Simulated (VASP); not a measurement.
## W: single point with PBE

Crystal: W.

```
W
1.0
    -1.62300    1.62300    1.62300
     1.62300   -1.62300    1.62300
     1.62300    1.62300   -1.62300
W
1
Direct
  0.00000 0.00000 0.00000
```

* Program: VASP 6.6.1
* Task: single point
* Functional: PBE
* Potentials or basis: VASP PAW PBE potentials, release 64 (W_sv)
* Cutoff: 500 eV
* k mesh: 18 × 18 × 18
* Occupations: methfessel-paxton, width 0.2 eV
* Spin: no spin polarisation

```yaml
Pressure: -15.3 GPa
Band_gap_on_the_k_mesh: zero (bands 7 and 8 overlap by 5.75 eV)
```

Levels at points of the mesh, in eV from the Fermi level:
```
           k point  band 4  band 5  band 6  band 7  band 8  band 9  band 10  band 11
(0.00, 0.00, 0.00)  -37.94   -9.21   -1.10   -1.10   -1.10    2.09     2.09    14.34
(0.50, 0.00, 0.00)  -37.95   -5.79   -3.21    0.46    1.94    2.83     5.50     9.91
(0.50, 0.50, 0.50)  -38.65   -5.25   -5.25    4.64    4.64    4.64     7.67     7.67
```

Wall time 32 s on 1 thread of Intel(R) Xeon(R) Processor (Emerald Rapids) (shared host), peak memory 0.17 GiB.

Caveat: the cell stands under tension; spin-orbit coupling is left out, which moves the levels of the heavy elements.
